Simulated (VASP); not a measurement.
# BP in VASP: notebook

BP is run at these levels: PBE+D3(BJ); tasks: single point.

All numbers are computed with VASP 6.6.1; they aren't measurements. Logs are shortened: lines on timing, memory, paths and dates and some standing lists are left out, and cuts for length are marked.

### 1 The cell of the first run

The cell holds a slab with vacuum, 4 atoms: a = 3.206 Å, b = 3.206 Å, c = 17.500 Å, α = 90.00°, β = 90.00°, γ = 120.00°.

### 2 Single point, PBE+D3(BJ)

INCAR

```
SYSTEM = BP
PREC = Accurate
ENCUT = 420
EDIFF = 1E-6
ISMEAR = 0
SIGMA = 0.05
LREAL = .FALSE.
LASPH = .TRUE.
NELM = 120
ALGO = Normal
ISIF = 2
LWAVE = .FALSE.
LCHARG = .FALSE.
LDIPOL = .TRUE.
IDIPOL = 3
DIPOL = 0.5 0.5 0.342
GGA = PE
IVDW = 12
NBANDS = 16
GGA_COMPAT = .FALSE.
NELMDL = -8
```

KPOINTS

```
regular mesh
0
G
  9 9 1
  0 0 0
```

POSCAR

```
BP
1.0
    3.2059829824      0.0000000000      0.0000000000
   -1.6029914912      2.7764627069      0.0000000000
    0.0000000000      0.0000000000     17.5000000000
B P
2 2
Direct
    0.3333333333      0.6666666667      0.2571428571
    0.3333333333      0.6666666667      0.4274285714
    0.6666666667      0.3333333333      0.2571428571
    0.0000000000      1.0000000000      0.4274285714
```

Potentials or basis: VASP PAW PBE potentials, release 64 (B, P).

Launch:

```sh
cat potpaw_PBE.64/B/POTCAR potpaw_PBE.64/P/POTCAR > POTCAR
mpirun -np 1 vasp_std > vasp.out
```

OUTCAR:

```text
SYSTEM = BP
   PREC = Accurate
   ENCUT = 420
   EDIFF = 1E-6
   ISMEAR = 0
   LREAL = .FALSE.
   LASPH = .TRUE.
   NELM = 120
   ISIF = 2
   GGA = PE
   IVDW = 12
   NELMDL = -8
 IVDW          = 12

 ion  position               nearest neighbor table
   1  0.333  0.667  0.257-   3 1.85   3 1.85   3 1.85
   2  0.333  0.667  0.427-   4 1.85   4 1.85   4 1.85
   3  0.667  0.333  0.257-   1 1.85   1 1.85   1 1.85
   4  0.000  0.000  0.427-   2 1.85   2 1.85   2 1.85

  LATTYP: Found a hexagonal cell.
 ALAT       =     3.2059829824
 C/A-ratio  =     5.4585442581

  Lattice vectors:

 A1 = (   3.2059829824,   0.0000000000,   0.0000000000)
 A2 = (  -1.6029914912,   2.7764627069,   0.0000000000)
 A3 = (   0.0000000000,   0.0000000000,  17.5000000000)

Analysis of symmetry for initial positions (statically):
=====================================================================
 Subroutine PRICEL returns:
 Original cell was already a primitive cell.

 Routine SETGRP: Setting up the symmetry group for a
 hexagonal supercell.

 Subroutine GETGRP returns: Found 12 space group operations
 (whereof  6 operations were pure point group operations)
 out of a pool of 24 trial point group operations.

The static configuration has the point symmetry C_3v.
 The point group associated with its full space group is D_3d.

Analysis of symmetry for dynamics (positions and initial velocities):
=====================================================================
 Subroutine PRICEL returns:
 Original cell was already a primitive cell.

 Routine SETGRP: Setting up the symmetry group for a
 hexagonal supercell.

 Subroutine GETGRP returns: Found 12 space group operations
 (whereof  6 operations were pure point group operations)
 out of a pool of 24 trial point group operations.

The dynamic configuration has the point symmetry C_3v.
 The point group associated with its full space group is D_3d.

 Subroutine INISYM returns: Found 12 space group operations
 (whereof  6 operations are pure point group operations),
 and found     1 'primitive' translations

----------------------------------------------------------------------------------------

                                     Primitive cell

  volume of cell :     155.7726

  direct lattice vectors                    reciprocal lattice vectors
     3.205982982  0.000000000  0.000000000     0.311916815  0.180085257  0.000000000
    -1.602991491  2.776462707  0.000000000     0.000000000  0.360170514  0.000000000
[... 86 lines left out ...]
   PSTRESS=    0.0 pullay stress
   NELECT =      16.0000    total number of electrons
   NUPDOWN=      -1.0000    fix difference up-down
   EMIN   =  10.00;   EMAX   =-10.00  energy-range for DOS
   EFERMI =   0.00;   METHOD = LEGACY
   ISMEAR =     0;   SIGMA  =   0.05  broadening in eV -4-tet -1-fermi 0-gaus
   EFERMI_NEDOS =   21; number of points for ismear=-14 and -15
   IALGO  =     38    algorithm
   IMIX   =      4    mixing-type and parameters
     AMIX     =   0.40;   BMIX     =  1.00
     AMIX_MAG =   1.60;   BMIX_MAG =  1.00
  volume/ion in A,a.u.               =      38.94       262.80
  Fermi-wavevector in a.u.,A,eV,Ry     =   0.766686  1.448827  7.997615  0.587808
  Thomas-Fermi vector in A             =   1.867079
   LORBIT       =      0    0 simple, 1 ext, 2 COOP (PROOUT), +10 PAW based schemes
   GGA     = PE    functional components
   LHFCALC =     F    Hartree Fock is set to
   AEXX    =    0.0000 exact exchange contribution
   IVDW    =    12    specifies the selected vdW correction
   LEPSILON=     F    determine dielectric tensor
   LRPA    =     F    only Hartree local field effects (RPA)
 non-spin polarized calculation
 Gauss-broadening in eV      SIGMA  =   0.05
  energy-cutoff  :      420.00
  volume of cell :      155.77
 maximum number of plane-waves:      3119
 NGX is ok and might be reduce to    24
   NGX = 11   NGY = 11   NGZ = 59

 dipolmoment           0.000000      0.000000      0.000020 electrons x Angstroem

 number of electron      16.0000002 magnetization

 dipolmoment           0.000000      0.000000     -0.000000 electrons x Angstroem

 Free energy of the ion-electron system (eV)
  ---------------------------------------------------
  ext. energy  EPLUGINS =         0.00000000
  ---------------------------------------------------
  free energy    TOTEN  =       -24.09786739 eV

  energy without entropy =      -24.09600066  energy(sigma->0) =      -24.09693403

 E-fermi :  -1.6819     XC(G=0):  -4.2110

 val. band max:       -1.6922445224   @ k =   0.3333   0.3333   0.0000
 cond. band min:      -0.4270084241   @ k =   0.3333   0.2222   0.0000
 fundamental gap:      1.2652360983
 Fermi energy:        -1.6818987024

 k-point     1 :       0.0000    0.0000    0.0000
  band No.  band energies     occupation
      1     -15.6712      2.00000
      2     -14.9292      2.00000
      3      -6.8652      2.00000
      4      -4.2542      2.00000
      5      -3.2805      2.00000
      6      -3.2805      2.00000
[... 205 lines left out ...]
      3      -9.8361      2.00000
      4      -9.1636      2.00000
      5      -7.8664      2.00000
      6      -7.8664      2.00000
[... 8 lines left out ...]
     15       7.6525      0.00000
     16       7.6525      0.00000

------------------------ aborting loop because EDIFF is reached ----------------------------------------

 vacuum level on the upper side and lower side of the slab       (xc-potential included)        -0.142        -0.142

 Edisp (eV)   -0.80875

 E8    (eV) :    -0.3109

  FORCE on cell =-STRESS in cart. coord.  units (eV):
  Direction    XX          YY          ZZ          XY          YZ          ZX
  --------------------------------------------------------------------------------------
  -------------------------------------------------------------------------------------
  Total      -0.33633    -0.33633     1.65812     0.00000     0.00000     0.00000
  in kB      -3.45925    -3.45925    17.05434     0.00000     0.00000     0.00000
  external pressure =        3.38 kB  Pullay stress =        0.00 kB

 VOLUME and BASIS-vectors are now :
 -----------------------------------------------------------------------------
  energy-cutoff  :      420.00
  volume of cell :      155.77
      direct lattice vectors                 reciprocal lattice vectors
     3.205982982  0.000000000  0.000000000     0.311916815  0.180085257  0.000000000
    -1.602991491  2.776462707  0.000000000     0.000000000  0.360170514  0.000000000
     0.000000000  0.000000000 17.500000000     0.000000000  0.000000000  0.057142857

 POSITION                                       TOTAL-FORCE (eV/Angst)
 -----------------------------------------------------------------------------------
     -0.00000      1.85098      4.50000        -0.000000      0.000000     -0.123638
     -0.00000      1.85098      7.48000         0.000000      0.000000      0.123638
      1.60299      0.92549      4.50000         0.000000      0.000000     -0.438024
      0.00000      0.00000      7.48000        -0.000000      0.000000      0.438024
 -----------------------------------------------------------------------------------
    total drift:                               -0.000000     -0.000000      0.000002

  FREE ENERGIE OF THE ION-ELECTRON SYSTEM (eV)
  ---------------------------------------------------
  free  energy   TOTEN  =       -24.9066194774 eV

  energy  without entropy=      -24.9047527473  energy(sigma->0) =      -24.90568611

 vacuum level on the upper side and lower side of the slab         3.611         3.610
```

OSZICAR:

```text
N       E                     dE             d eps       ncg     rms          rms(c)
DAV:   1     0.732232339054E+02    0.73223E+02   -0.49592E+03   384   0.639E+02
DAV:   2    -0.186488732101E+02   -0.91872E+02   -0.81115E+02   496   0.143E+02
DAV:   3    -0.255339558405E+02   -0.68851E+01   -0.67966E+01   528   0.440E+01
[... 16 lines left out ...]
DAV:  20    -0.240978081117E+02   -0.97830E-04   -0.71230E-06   504   0.949E-03    0.136E-02
DAV:  21    -0.240978543678E+02   -0.46256E-04   -0.40512E-06   472   0.619E-03    0.664E-04
DAV:  22    -0.240978631039E+02   -0.87361E-05   -0.56317E-07   456   0.291E-03    0.376E-03
DAV:  23    -0.240978667255E+02   -0.36216E-05   -0.21679E-07   400   0.146E-03    0.247E-03
DAV:  24    -0.240978673913E+02   -0.66588E-06   -0.74885E-08   400   0.110E-03
   1 F= -.24906619E+02 E0= -.24905686E+02  d E =-.186673E-02
```

It took 34 s on 1 thread of Intel Xeon 8481C, shared host; peak memory 0.25 GiB.

Results:

```yaml
Free_energy: -24.9066 eV
Largest_force: 0.438 eV/Å
Band_gap_on_the_k_mesh: zero (filled and empty bands touch)
Dispersion_energy_per_atom: -0.202 eV
```

Forces in eV/Å, atoms in the order of the input:
```
B    0.000  0.000 -0.124
B    0.000  0.000  0.124
P    0.000  0.000 -0.438
P    0.000  0.000  0.438
```

Levels at points of the mesh, in eV from the Fermi level:
| k point | band 4 | band 5 | band 6 | band 7 | band 8 | band 9 | band 10 | band 11 | band 12 | band 13 |
| --- | --- | --- | --- | --- | --- | --- | --- | --- | --- | --- |
| (0.00, 0.00, 0.00) | -2.57 | -1.60 | -1.60 | -1.43 | -1.43 | 4.25 | 4.59 | 4.59 | 4.94 | 4.98 |

### 3 Single point, PBE+D3(BJ)

INCAR

```
PREC = Accurate
ENCUT = 420
EDIFF = 1E-6
ISMEAR = 0
SIGMA = 0.05
LREAL = F
LASPH = T
NELM = 120
ALGO = Normal
ISIF = 2
LWAVE = F
LCHARG = F
LDIPOL = T
IDIPOL = 3
DIPOL = 0.5 0.5 0.394
GGA = PE
IVDW = 12
NBANDS = 16
GGA_COMPAT = F
NELMDL = -8
```

KPOINTS

```
Automatic mesh
0
Gamma
  9 9 1
```

POSCAR

```
BP
1.0
    3.2059829824      0.0000000000      0.0000000000
   -1.6029914912      2.7764627069      0.0000000000
    0.0000000000      0.0000000000     17.5000000000
B P
2 2
Direct
    0.3333333333      0.6666666667      0.2571428571
    0.3333333333      0.6666666667      0.5302857143
    0.6666666667      0.3333333333      0.2571428571
    0.0000000000      1.0000000000      0.5302857143
```

Potentials or basis: VASP PAW PBE potentials, release 64 (B, P).

Launch:

```sh
cat potpaw_PBE.64/B/POTCAR potpaw_PBE.64/P/POTCAR > POTCAR
mpirun -np 1 vasp_std > vasp.out
```

Run time: 28 s. Hardware: 1 thread of Intel Xeon 8481C, shared host; peak memory 0.25 GiB.

It converged, with:

| Property | Result |
| --- | --- |
| Free energy | -24.9381 eV |
| Largest force | 0.046 eV/Å |
| Band gap on the k mesh | 0.81 eV |
| Dispersion energy per atom | -0.148 eV |

Forces on the atoms (eV/Å):
```
B    0.000  0.000  0.019
B    0.000  0.000 -0.019
P    0.000  0.000  0.046
P    0.000  0.000 -0.046
```

Levels at points of the mesh, in eV from the valence-band top:
```
           k point  band 5  band 6  band 7  band 8  band 9  band 10  band 11  band 12
(0.00, 0.00, 0.00)   -1.64   -1.64   -1.64   -1.64    3.54     4.41     4.68     4.68
```

### 4 Single point, PBE+D3(BJ)

INCAR

```
  ALGO = Normal
  DIPOL = 0.5 0.5 0.357
  EDIFF = 1E-6
  ENCUT = 420
  GGA = PE
  GGA_COMPAT = F
  IDIPOL = 3
  ISIF = 2
  ISMEAR = 0
  IVDW = 12
  LASPH = T
  LCHARG = T
  LDIPOL = T
  LELF = T
  LREAL = F
  LVACPOTAV = T
  LVHAR = T
  LWAVE = F
  NBANDS = 16
  NELM = 120
  NELMDL = -8
  PREC = Accurate
  SIGMA = 0.05
```

KPOINTS

```
k-points
0
Gamma
  9 9 1
```

POSCAR

```
BP
1.0
    3.2059829824      0.0000000000      0.0000000000
   -1.6029914912      2.7764627069      0.0000000000
    0.0000000000      0.0000000000     17.5000000000
B P
2 2
Direct
    0.3333333333      0.6666666667      0.2571428571
    0.3333333333      0.6666666667      0.4571428571
    0.6666666667      0.3333333333      0.2571428571
    0.0000000000      1.0000000000      0.4571428571
```

Launch:

```sh
cat potpaw_PBE.64/B/POTCAR potpaw_PBE.64/P/POTCAR > POTCAR
mpirun -np 1 vasp_std > vasp.out
```

Wall time 36 s (1 thread of Intel Xeon 8481C, shared host); peak memory 0.25 GiB.

The run converged. Its results:

- Free energy: -25.0298 eV
- Largest force: 0.010 eV/Å
- Band gap on the k mesh: 0.38 eV
- Dispersion energy per atom: -0.182 eV

Forces on the atoms (eV/Å):
```
B    0.000  0.000 -0.010
B    0.000  0.000  0.010
P    0.000  0.000 -0.007
P    0.000  0.000  0.007
```

Levels at points of the mesh, in eV from the valence-band top:
| k point | band 6 | band 7 | band 8 | band 9 | band 10 | band 11 |
| --- | --- | --- | --- | --- | --- | --- |
| (0.00, 0.00, 0.00) | -1.60 | -1.56 | -1.56 | 3.91 | 4.67 | 4.67 |

Caveat: semilocal functionals underestimate gaps, and a narrow one can read as zero.

### 5 Overview

```csv
cell,gap on the mesh (eV),largest force (eV/Å)
"as given, atomic positions A",none,0.44
"as given, atomic positions B",0.81,0.05
"as given, atomic positions C",0.38,0.01
```

Alike in all rows: task single point; level PBE+D3(BJ); potentials or basis VASP PAW PBE potentials, release 64 (B, P); no spin polarisation; k mesh 9 × 9 × 1; cutoff (eV) 420; smearing gaussian 0.05 eV.

Caveats: semilocal functionals underestimate gaps, and a narrow one can read as zero (at least some runs).

Absolute energies hang on the potentials; compare differences alone.

The gap in the log of VASP goes by the Fermi energy; the results here count the filled bands.